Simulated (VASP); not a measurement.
Write the native input for VASP 6.6.1 that does the following.

| Item | Value |
| --- | --- |
| Task | single point |
| Functional | PBE |
| Potentials or basis | VASP PAW PBE potentials, release 64 (Cr_pv, O) |
| Cutoff | 520 eV |
| k mesh | 6 × 6 × 8 |
| Occupations | gaussian, width 0.05 eV |
| Spin | collinear spin, ferrimagnetic start |
| Starting moments | [2.25, 2.25, -0.28, -0.28, -0.28, -0.28] μB |
| Hubbard terms | Cr d U = 3.7 eV |
| Dipole correction | no |
| Further INCAR settings | ALGO = Normal; EDIFF = 1e-06; NBANDS = 37 |

The structure of CrO2 lies in POSCAR:

```
CrO2
1.0
    4.4450849935      0.0000000000      0.0000000000
    0.0000000000      4.4450849935      0.0000000000
    0.0000000000      0.0000000000      2.9574286639
Cr O
2 4
Direct
    0.0000000000      0.0000000000      0.0000000000
    0.5000000000      0.5000000000      0.5000000000
    0.3028560634      0.3028560634      0.0000000000
    0.1971439366      0.8028560634      0.5000000000
    0.6971439366      0.6971439366      0.0000000000
    0.8028560634      0.1971439366      0.5000000000
```

One way to write it, as run:

INCAR

```
SYSTEM = CrO2
PREC = Accurate
ENCUT = 520
EDIFF = 1E-6
ISMEAR = 0
SIGMA = 0.05
LREAL = .FALSE.
LASPH = .TRUE.
NELM = 150
ALGO = Normal
ISIF = 2
LWAVE = .FALSE.
LCHARG = .FALSE.
ISPIN = 2
MAGMOM = 2.25 2.25 -0.28 -0.28 -0.28 -0.28
LORBIT = 11
LMAXMIX = 4
LDAU = .TRUE.
LDAUTYPE = 2
LDAUL = 2 -1
LDAUU = 3.7 0
LDAUJ = 0 0
LDAUPRINT = 1
GGA = PE
NBANDS = 37
```

KPOINTS

```
Automatic mesh
0
G
  6 6 8
  0 0 0
```

Potentials or basis: VASP PAW PBE potentials, release 64 (Cr_pv, O).

The run is started by

```bash
$ cat potpaw_PBE.64/Cr_pv/POTCAR potpaw_PBE.64/O/POTCAR > POTCAR
$ mpirun -np 1 vasp_std > vasp.out
```

Results of the run:

```json
{
 "Pressure": "5.5 GPa",
 "Largest force": "0.203 eV/Å",
 "Band gap on the k mesh": "zero (filled and empty bands overlap)",
 "Net moment": "4.00 μB per cell",
 "Site moments": "Cr +2.42; O -0.20 μB",
 "Valence electrons inside the program's atomic spheres": "Cr 10.76; O 5.04"
}
```

Caveat: the cell stands under pressure.

Wall time 5.6 min on 1 thread of Intel Xeon 8481C (shared host), peak memory 0.29 GiB.
